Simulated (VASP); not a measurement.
Crystal: As.

```
As
1.0
    -2.74832    2.74832    2.74832
     2.74832   -2.74832    2.74832
     2.74832    2.74832   -2.74832
As
4
Cartesian
  0.3941 0.3941 0.3941
  -0.3941 2.3542 0.3941
  2.3542 0.3941 -0.3941
  0.3941 -0.3941 2.3542
```

The cell was generated, and may not be a known phase.

```yaml
Program: VASP 6.6.1
Task: relaxation of cell and atoms
Functional: PBE
Potentials_or_basis: VASP PAW PBE potentials, release 64 (As)
Cutoff: 600 eV
k_mesh: 4 × 4 × 4
Occupations: gaussian, width 0.1 eV
Spin: no spin polarisation
```

At the start: pressure 48.2 GPa; volume 20.76 Å³/atom.

Task: Where does the relaxation end?

Result: Over 13 steps the energy falls by 1478.6 meV/atom and the volume is 24.22 Å³/atom (+16.7 %); space group I2_13 (No. 199, to 0.1 Å) before and after.

Step by step:
| step | energy change (eV) | largest force (eV/Å) | pressure (GPa) | volume (Å³) |
| --- | --- | --- | --- | --- |
| 1 | 0.0000 | 6.0133 | 48.20 | 83.03 |
| 2 | -1.8650 | 1.8131 | -9.34 | 182.97 |
| 3 | -5.4687 | 0.2655 | -3.29 | 122.71 |
| 4 | -5.5044 | 0.4744 | -2.20 | 119.93 |
| 5 | -5.5130 | 0.6706 | -1.13 | 117.49 |
| 6 | -5.5127 | 0.6069 | -1.48 | 118.26 |
| 7 | -5.6050 | 0.5207 | -1.51 | 115.43 |
| 8 | -5.8150 | 0.2316 | -1.50 | 107.19 |
| 9 | -5.8543 | 0.3994 | -0.13 | 91.91 |
| 10 | -5.9092 | 0.0785 | -0.96 | 98.86 |
| 11 | -5.9103 | 0.1122 | -0.90 | 98.14 |
| 12 | -5.8914 | 0.2839 | 2.29 | 93.99 |
| 13 | -5.9145 | 0.0013 | -0.01 | 96.87 |

Final structure:
```yaml
crystal:
  lattice:
    - [-2.89317, 2.89317, 2.89317]
    - [2.89317, -2.89317, 2.89317]
    - [2.89317, 2.89317, -2.89317]
  atoms:
    - { symbol: As, position: [0.06971, 0.06971, 0.06971] }
    - { symbol: As, position: [0.50000, 0.00000, 0.43029] }
    - { symbol: As, position: [0.00000, 0.43029, 0.50000] }
    - { symbol: As, position: [0.43029, 0.50000, 0.00000] }
```

Caveat: the volume moved by over 15 % at a fixed basis, so the end points are rough.

Cost: the PBE cell relaxation behind this (4 atoms in its input) took 1.8 min (wall time) on one MPI rank of AMD EPYC 9R45 (Zen 5). The command was `mpirun -np 1 vasp_std > vasp.out`. The host was shared with other jobs, which can slow a run.
